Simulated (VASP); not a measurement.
A run of VASP 6.6.1 is set up as follows.

INCAR

```
SYSTEM = TaN
  PREC = Accurate
  ENCUT = 520
  EDIFF = 1E-6
  ISMEAR = 0
  SIGMA = 0.15
  LREAL = .False.
  LASPH = .True.
  NELM = 100
  ALGO = Normal
  ISIF = 2
  LWAVE = .False.
  LCHARG = .False.
  GGA = PS
  NBANDS = 24
```

Contents of KPOINTS:

```
Automatic mesh
0
Gamma
  15 15 8
  0 0 0
```

Contents of POSCAR:

```
TaN
1.0
    2.8120395214      0.0000000000      0.0000000000
   -1.4060197607      2.4352976620      0.0000000000
    0.0000000000      0.0000000000      5.8600190937
Ta N
2 2
Direct
   -0.0163714235      0.0000000000      0.0000000000
    0.0163714235      0.0000000000      0.5000000000
    0.3333333333      0.6666666667      0.2500000000
    0.6666666667      0.3333333333      0.7500000000
```

Potentials or basis: VASP PAW PBE potentials, release 64 (Ta_pv, N).

Launch:

```bash
$ cat potpaw_PBE.64/Ta_pv/POTCAR potpaw_PBE.64/N/POTCAR > POTCAR
$ mpirun -np 1 vasp_std > vasp.out
```

Estimate the band gap on the k mesh.

zero (bands 16 and 17 overlap by 1.09 eV).

What does it give for the pressure?

22.3 GPa.

Stress tensor (GPa, compression positive):
```
27.72  0.00  0.00
 0.00 27.57  0.00
 0.00  0.00 11.76
```

Caveat: the cell differs from its parent crystal (atoms displaced along a vibrational mode, the cell strained); the stress differs along the axes, from 12 to 28 GPa; the PAW data sets were made with another functional, which shifts forces and pressure a little; spin-orbit coupling is left out, which moves the levels of the heavy elements.

Run time: the PBEsol single point behind this (4 atoms in its input) needed 2.8 min on one MPI rank of Intel Xeon Platinum 8488C (Sapphire Rapids). The host was shared with other jobs, which can slow a run.
